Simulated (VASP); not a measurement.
# In2GeO3 (P-6m2) in VASP: single point with PBE

Aim: the single point of In2GeO3 with PBE.

Program: VASP 6.6.1. These are calculated values, not measurements. Logs are shortened: lines on timing, memory, paths and dates and some standing lists are left out, and cuts for length are marked.

## 1. The cell of the first run

It takes space group P-6m2 (No. 187, hexagonal). Conventional cell: a = 3.650 Å, b = 3.650 Å, c = 9.087 Å, α = 90.00°, β = 90.00°, γ = 120.00°. In (site symmetry 3m) has 6 O at 2.62 Å and 1 In at 3.12 Å within 3.5 Å. Ge (site symmetry -6m2) has 3 O at 2.11 Å within 2.8 Å. O (site symmetry -6m2) has 3 O at 2.11 Å and 6 In at 2.62 Å within 2.8 Å. O (site symmetry -6m2) has 3 Ge at 2.11 Å within 2.8 Å. Within 2.8 Å of O (site symmetry -6m2) lie 3 O at 2.11 Å and 6 In at 2.62 Å.

The cell was generated, and may not be a known phase.

## 2. Single point, PBE

INCAR

```
PREC     = Accurate       # precision mode
ENCUT    = 600            # plane-wave cutoff, eV
EDIFF    = 1E-6           # SCF threshold, eV
ISMEAR   = 0              # smearing method
SIGMA    = 0.15           # smearing width, eV
LREAL    = F              # projectors in reciprocal space
LASPH    = T              # aspherical terms in the spheres
NELM     = 120            # most SCF steps
ALGO     = Normal         # electronic algorithm
ISIF     = 2              # what is computed and relaxed
LWAVE    = F              # write WAVECAR
LCHARG   = F              # write CHGCAR
GGA      = PE             # functional
NBANDS   = 38             # bands
GGA_COMPAT= F
```

KPOINTS

```
Automatic mesh
0
Gamma
  4 4 2
```

POSCAR

```
In2GeO3
1.0
    3.6496114792      0.0000000027      0.0000000000
   -1.8248057420      3.1606562536      0.0000000000
    0.0000000000      0.0000000000      9.0871737410
In Ge O
2 1 3
Direct
    0.3333333333      0.6666666667      0.3282948616
    0.3333333333      0.6666666667      0.6717051384
    0.6666666667      0.3333333333      0.0000000000
    0.6666666667      0.3333333333      0.5000000000
    0.0000000000      0.0000000000      0.0000000000
    0.0000000000      0.0000000000      0.5000000000
```

Potentials or basis: VASP PAW PBE potentials, release 64 (In_d, Ge_d, O).

Started as:

```bash
cat potpaw_PBE.64/In_d/POTCAR potpaw_PBE.64/Ge_d/POTCAR potpaw_PBE.64/O/POTCAR > POTCAR
mpirun -np 1 vasp_std > vasp.out
```

OUTCAR:

```text
PREC = Accurate
   ENCUT = 600
   EDIFF = 1E-6
   ISMEAR = 0
   LREAL = F
   LASPH = T
   NELM = 120
   ISIF = 2
   GGA = PE

 ion  position               nearest neighbor table
   1  0.333  0.667  0.328-   4 2.62   4 2.62   6 2.62   6 2.62   6 2.62   4 2.62   2 3.12
   2  0.333  0.667  0.672-   4 2.62   4 2.62   6 2.62   6 2.62   6 2.62   4 2.62   1 3.12
   3  0.667  0.333  0.000-   5 2.11   5 2.11   5 2.11
   4  0.667  0.333  0.500-   1 2.62   2 2.62   1 2.62   2 2.62   1 2.62   2 2.62
   5  0.000  0.000  0.000-   3 2.11   3 2.11   3 2.11
   6  0.000  0.000  0.500-   1 2.62   2 2.62   1 2.62   2 2.62   1 2.62   2 2.62

  LATTYP: Found a hexagonal cell.
 ALAT       =     3.6496114792
 C/A-ratio  =     2.4899016766

  Lattice vectors:

 A1 = (   3.6496114792,   0.0000000027,   0.0000000000)
 A2 = (  -1.8248057420,   3.1606562536,   0.0000000000)
 A3 = (   0.0000000000,   0.0000000000,   9.0871737410)

Analysis of symmetry for initial positions (statically):
=====================================================================
 Subroutine PRICEL returns:
 Original cell was already a primitive cell.

 Routine SETGRP: Setting up the symmetry group for a
 hexagonal supercell.

 Subroutine GETGRP returns: Found 12 space group operations
 (whereof 12 operations were pure point group operations)
 out of a pool of 24 trial point group operations.

The static configuration has the point symmetry D_3h.

Analysis of symmetry for dynamics (positions and initial velocities):
=====================================================================
 Subroutine PRICEL returns:
 Original cell was already a primitive cell.

 Routine SETGRP: Setting up the symmetry group for a
 hexagonal supercell.

 Subroutine GETGRP returns: Found 12 space group operations
 (whereof 12 operations were pure point group operations)
 out of a pool of 24 trial point group operations.

The dynamic configuration has the point symmetry D_3h.

 Subroutine INISYM returns: Found 12 space group operations
 (whereof 12 operations are pure point group operations),
 and found     1 'primitive' translations

----------------------------------------------------------------------------------------

                                     Primitive cell

  volume of cell :     104.8221

  direct lattice vectors                    reciprocal lattice vectors
     3.649611479  0.000000003  0.000000000     0.274001768  0.158194995  0.000000000
    -1.824805742  3.160656254  0.000000000    -0.000000000  0.316389990  0.000000000
     0.000000000  0.000000000  9.087173741     0.000000000  0.000000000  0.110045216

  length of vectors
     3.649611479  3.649611479  9.087173741     0.316389990  0.316389990  0.110045216

  position of ions in fractional coordinates (direct lattice)
     0.333333333  0.666666667  0.328294862
     0.333333333  0.666666667  0.671705138
     0.666666667  0.333333333  0.000000000
     0.666666667  0.333333333  0.500000000
     0.000000000  0.000000000  0.000000000
     0.000000000  0.000000000  0.500000000

  ion indices of the primitive-cell ions
   primitive index   ion index
                 1           1
                 2           2
                 3           3
                 4           4
                 5           5
                 6           6

----------------------------------------------------------------------------------------

 KPOINTS: Automatic mesh

Automatic generation of k-mesh.
 Grid dimensions read from file:
 generate k-points for:    4    4    2

 Generating k-lattice:

  Cartesian coordinates                     Fractional coordinates (reciprocal lattice)
     0.068500442  0.039548749  0.000000000     0.250000000  0.000000000  0.000000000
    -0.000000000  0.079097497  0.000000000     0.000000000  0.250000000  0.000000000
     0.000000000  0.000000000  0.055022608     0.000000000  0.000000000  0.500000000

  Length of vectors
     0.079097497  0.079097497  0.055022608

  Shift w.r.t. Gamma in fractional coordinates (k-lattice)
     0.000000000  0.000000000  0.000000000

 Subroutine IBZKPT returns following result:
 ===========================================

 Found      8 irreducible k-points:

 Following reciprocal coordinates:
            Coordinates               Weight
  0.000000  0.000000  0.000000      1.000000
  0.250000  0.000000  0.000000      6.000000
  0.500000  0.000000  0.000000      3.000000
  0.250000  0.250000  0.000000      6.000000
  0.000000  0.000000  0.500000      1.000000
  0.250000  0.000000  0.500000      6.000000
  0.500000  0.000000  0.500000      3.000000
  0.250000  0.250000  0.500000      6.000000
   k-points           NKPTS =      8   k-points in BZ     NKDIM =      8   number of bands    NBANDS=     38
   number of dos      NEDOS =    301   number of ions     NIONS =      6
   total plane-waves  NPLWV =  72000
   dimension x,y,z NGX =    30 NGY =   30 NGZ =   80
   dimension x,y,z NGXF=    60 NGYF=   60 NGZF=  160
   ions per type =               2   1   3
   NGX,Y,Z   is equivalent  to a cutoff of  13.67, 13.67, 14.64 a.u.
   NGXF,Y,Z  is equivalent  to a cutoff of  27.33, 27.33, 29.27 a.u.
 SYSTEM =  unknown system
   PREC   = accura    normal or accurate (medium, high low for compatibility)
   ISTART =      0    job   : 0-new  1-cont  2-samecut
   ICHARG =      2    charge: 1-file 2-atom 10-const
   ISPIN  =      1    spin polarized calculation?
   LNONCOLLINEAR =      F non collinear calculations
   LSORBIT =      F    spin-orbit coupling
   LASPH  =      T    aspherical Exc in radial PAW
   ENCUT  =  600.0 eV  44.10 Ry    6.64 a.u.   7.29  7.29 18.15*2*pi/ulx,y,z
   NELM   =    120;   NELMIN=  2; NELMDL= -5     # of ELM steps
   EDIFF  = 0.1E-05   stopping-criterion for ELM
   LREAL  =      F    real-space projection
   EDIFFG = 0.1E-04   stopping-criterion for IOM
   NSW    =      0    number of steps for IOM
   IBRION =     -1    ionic relax: 0-MD 1-quasi-New 2-CG
   NFREE  =      0    steps in history (QN), initial steepest desc. (CG)
   ISIF   =      2    stress and relaxation
   ISYM   =      2    0-nonsym 1-usesym 2-fastsym
   POTIM  = 0.5000    time-step for ionic-motion
   TEBEG  =    0.0;   TEEND  =   0.0 temperature during run
   PSTRESS=    0.0 pullay stress
   NELECT =      58.0000    total number of electrons
   NUPDOWN=      -1.0000    fix difference up-down
   EMIN   =  10.00;   EMAX   =-10.00  energy-range for DOS
   EFERMI =   0.00;   METHOD = LEGACY
   ISMEAR =     0;   SIGMA  =   0.15  broadening in eV -4-tet -1-fermi 0-gaus
   EFERMI_NEDOS =   21; number of points for ismear=-14 and -15
   IALGO  =     38    algorithm
   IMIX   =      4    mixing-type and parameters
     AMIX     =   0.40;   BMIX     =  1.00
     AMIX_MAG =   1.60;   BMIX_MAG =  1.00
  volume/ion in A,a.u.               =      17.47       117.90
  Fermi-wavevector in a.u.,A,eV,Ry     =   1.344002  2.539796 24.576767  1.806341
  Thomas-Fermi vector in A             =   2.472031
   LORBIT       =      0    0 simple, 1 ext, 2 COOP (PROOUT), +10 PAW based schemes
   GGA     = PE    functional components
   LHFCALC =     F    Hartree Fock is set to
   AEXX    =    0.0000 exact exchange contribution
   IVDW    =     0    specifies the selected vdW correction
   LEPSILON=     F    determine dielectric tensor
   LRPA    =     F    only Hartree local field effects (RPA)
 non-spin polarized calculation
 Gauss-broadening in eV      SIGMA  =   0.15
  energy-cutoff  :      600.00
  volume of cell :      104.82
 maximum number of plane-waves:      3516
 NGX is ok and might be reduce to    30

 number of electron      57.9999980 magnetization

 Free energy of the ion-electron system (eV)
  ---------------------------------------------------
  ext. energy  EPLUGINS =         0.00000000
  ---------------------------------------------------
  free energy    TOTEN  =       -25.17734234 eV

  energy without entropy =      -25.12830046  energy(sigma->0) =      -25.15282140

 E-fermi :   4.6876     XC(G=0): -10.1199

 val. band max:        4.5980718539   @ k =   0.2500   0.2500   0.5000
 cond. band min:       4.7199577910   @ k =   0.2500   0.0000   0.5000
 fundamental gap:      0.1218859371
 Fermi energy:         4.6875928875

 k-point     1 :       0.0000    0.0000    0.0000
  band No.  band energies     occupation
      1     -20.1007      2.00000
      2     -20.0412      2.00000
      3     -20.0412      2.00000
      4     -20.0249      2.00000
      5     -20.0249      2.00000
      6     -14.6138      2.00000
[... 30 lines left out ...]
     37      13.9342      0.00000
     38      13.9426      0.00000

 k-point     2 :       0.2500    0.0000    0.0000
  band No.  band energies     occupation
      1     -20.0905      2.00000
      2     -20.0445      2.00000
      3     -20.0419      2.00000
      4     -20.0335      2.00000
      5     -20.0147      2.00000
      6     -14.1948      2.00000
[... 30 lines left out ...]
     37      11.5935      0.00000
     38      12.5441      0.00000

 k-point     3 :       0.5000    0.0000    0.0000
  band No.  band energies     occupation
      1     -20.0805      2.00000
      2     -20.0478      2.00000
      3     -20.0425      2.00000
      4     -20.0421      2.00000
      5     -20.0044      2.00000
      6     -13.4695      2.00000
[... 30 lines left out ...]
     37      11.0033      0.00000
     38      11.3777      0.00000

 k-point     4 :       0.2500    0.2500    0.0000
  band No.  band energies     occupation
      1     -20.0751      2.00000
      2     -20.0466      2.00000
      3     -20.0442      2.00000
      4     -20.0437      2.00000
      5     -20.0078      2.00000
      6     -13.4820      2.00000
[... 30 lines left out ...]
     37      10.3303      0.00000
     38      11.0508      0.00000

 k-point     5 :       0.0000    0.0000    0.5000
  band No.  band energies     occupation
      1     -20.1007      2.00000
      2     -20.0412      2.00000
      3     -20.0412      2.00000
      4     -20.0249      2.00000
      5     -20.0249      2.00000
      6     -14.6135      2.00000
[... 30 lines left out ...]
     37      13.6507      0.00000
     38      13.7598      0.00000

 k-point     6 :       0.2500    0.0000    0.5000
  band No.  band energies     occupation
      1     -20.0905      2.00000
      2     -20.0445      2.00000
      3     -20.0419      2.00000
      4     -20.0335      2.00000
      5     -20.0147      2.00000
      6     -14.1947      2.00000
[... 30 lines left out ...]
     37      12.2467      0.00000
     38      12.2815      0.00000

 k-point     7 :       0.5000    0.0000    0.5000
  band No.  band energies     occupation
      1     -20.0805      2.00000
      2     -20.0478      2.00000
      3     -20.0425      2.00000
      4     -20.0421      2.00000
      5     -20.0044      2.00000
      6     -13.4695      2.00000
[... 30 lines left out ...]
     37      11.4162      0.00000
     38      12.3590      0.00000

 k-point     8 :       0.2500    0.2500    0.5000
  band No.  band energies     occupation
      1     -20.0751      2.00000
      2     -20.0466      2.00000
      3     -20.0442      2.00000
      4     -20.0437      2.00000
      5     -20.0078      2.00000
      6     -13.4819      2.00000
[... 30 lines left out ...]
     37      10.1357      0.00000
     38      10.9381      0.00000

------------------------ aborting loop because EDIFF is reached ----------------------------------------

  FORCE on cell =-STRESS in cart. coord.  units (eV):
  Direction    XX          YY          ZZ          XY          YZ          ZX
  --------------------------------------------------------------------------------------
  -------------------------------------------------------------------------------------
  Total        0.0356500      0.0356500      0.3455858     -0.0000000      0.0000000      0.0000000
  in kB        0.5449007      0.5449007      5.2821862     -0.0000000      0.0000000      0.0000000
  external PRESSURE =       2.1239959 kB  Pullay stress =       0.0000000 kB

 VOLUME and BASIS-vectors are now :
 -----------------------------------------------------------------------------
  energy-cutoff  :      600.00
  volume of cell :      104.82
      direct lattice vectors                 reciprocal lattice vectors
     3.649611479  0.000000003  0.000000000     0.274001768  0.158194995  0.000000000
    -1.824805742  3.160656254  0.000000000    -0.000000000  0.316389990  0.000000000
     0.000000000  0.000000000  9.087173741     0.000000000  0.000000000  0.110045216

 POSITION                                       TOTAL-FORCE (eV/Angst)
 -----------------------------------------------------------------------------------
     -0.00000      2.10710      2.98327        -0.000000      0.000000     -0.000284
     -0.00000      2.10710      6.10390        -0.000000      0.000000      0.000284
      1.82481      1.05355      0.00000         0.000000      0.000000      0.000000
      1.82481      1.05355      4.54359         0.000000     -0.000000      0.000000
      0.00000      0.00000      0.00000        -0.000000      0.000000      0.000000
      0.00000      0.00000      4.54359        -0.000000      0.000000      0.000000
 -----------------------------------------------------------------------------------
    total drift:                               -0.000001      0.000000      0.000000

  FREE ENERGIE OF THE ION-ELECTRON SYSTEM (eV)
  ---------------------------------------------------
  free  energy   TOTEN  =       -25.1773423418 eV

  energy  without entropy=      -25.1283004630  energy(sigma->0) =      -25.15282140
```

Wall time 2.3 min (1 thread of Intel Xeon (Emerald Rapids), shared host); peak memory 0.26 GiB.

What came out:

```
Free energy            : -25.1773 eV
Pressure               : 0.2 GPa
Band gap on the k mesh : zero (bands 29 and 30 overlap by 0.85 eV)
```

Caveat: the k points lie up to 0.50 Å⁻¹ apart, too coarse for converged energies and pressures of a metal; spin-orbit coupling is left out, which moves the levels of the heavy elements.

The gap in the log of VASP goes by the Fermi energy; the results here count the filled bands.